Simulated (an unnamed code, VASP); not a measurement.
## WS2: VASP beside the unnamed code

File INCAR:

```
PREC = Accurate ; ENCUT = 520
EDIFF = 1E-7 ; ISMEAR = 0
SIGMA = 0.05 ; LREAL = False
LASPH = True ; NELM = 60
ALGO = Normal ; ISIF = 2
LWAVE = False ; LCHARG = False
GGA = PE ; IVDW = 12
NBANDS = 35
```

The input KPOINTS:

```
regular mesh
0
Gamma
  12 12 4
```

Contents of POSCAR:

```
WS2
1.0
    3.1542063626      0.0000000000      0.0000000000
   -1.5771031813      2.7316228388      0.0512179282
    0.0000000000      0.2276232137     12.1399047294
W S
2 4
Direct
    0.3333333333      0.6666666667      0.2500000000
    0.6666666667      0.3333333333      0.7500000000
    0.3333333333      0.6666666667      0.6202873801
    0.6666666667      0.3333333333      0.1202873801
    0.3333333333      0.6666666667      0.8797126199
    0.6666666667      0.3333333333      0.3797126199
```

Input for the unnamed code:

```yaml
crystal:
  lattice:
    - [3.1542063626, 0.0, 0.0]
    - [-1.5771031813, 2.7316228388, 0.0512179282]
    - [0.0, 0.2276232137, 12.1399047294]
  atoms:
    - { symbol: W, position: [0.3333333333, 0.6666666667, 0.25] }
    - { symbol: W, position: [0.6666666667, 0.3333333333, 0.75] }
    - { symbol: S, position: [0.3333333333, 0.6666666667, 0.6202873801] }
    - { symbol: S, position: [0.6666666667, 0.3333333333, 0.1202873801] }
    - { symbol: S, position: [0.3333333333, 0.6666666667, 0.8797126199] }
    - { symbol: S, position: [0.6666666667, 0.3333333333, 0.3797126199] }
basis:
  ecutwfc: 420
kpoints:
  mp_grid: { grid: [12, 12, 4] }
hamiltonian:
  xc: pbe
  dispersion: d3bj
scf:
  occupations: { method: gaussian, width: 0.05 }
output:
  forces: true
  stress: true
  eigenvalues: true
```

Change from the starting cell: strain +0.0375 x Voigt [0, 0, 0, 1, 0, 0], atoms carried along.

Alike in both runs: task single point; functional PBE; dispersion D3(BJ); k mesh 12 × 12 × 4; occupations gaussian, width 0.05 eV; no spin polarisation.

|  | VASP | unnamed code |
| --- | --- | --- |
| version | VASP 6.6.1 | unnamed code |
| potentials or method | VASP PAW PBE potentials, release 64 (W_sv, S) | scalar-relativistic, plane waves, PAW |
| plane-wave cutoff (eV) | 520 | 420 |
| valence electrons in the cell | 52 | 52 |

The unnamed code gave:

| Quantity | Value |
| --- | --- |
| gap on the k mesh at the Fermi level (eV) | 0.88 |
| least direct gap on the mesh (eV) | 1.82 |
| pressure (GPa) | 0.3 |
| traceless stress, the component that is largest in VASP (GPa) | -6.01 |
| rms of the force components (eV/Å) | 0.271 |

**Question.** Which values does VASP return?

**Answer.** gap on the k mesh at the Fermi level (eV): 0.90; least direct gap on the mesh (eV): 1.82; pressure (GPa): 0.3; traceless stress, the component that is largest in VASP (GPa): -6.01; rms of the force components (eV/Å): 0.271.

Atom by atom the forces differ by 0.001 eV/Å (rms over components).

Spin-orbit coupling is off throughout.

Cost of the runs:

- unnamed code: 30 s of wall time on 1 thread of an Intel Xeon Platinum 8259CL (Skylake/Cascade Lake), started by `dft run input.yaml --threads 1 --pin off --max-ram 2560MiB --backend cpu --events-out ev --progress --plain --runs-dir out`.

Each run was timed once on a shared host, so it is rough. A time includes anything else that the run computed. The unnamed code was a development build.
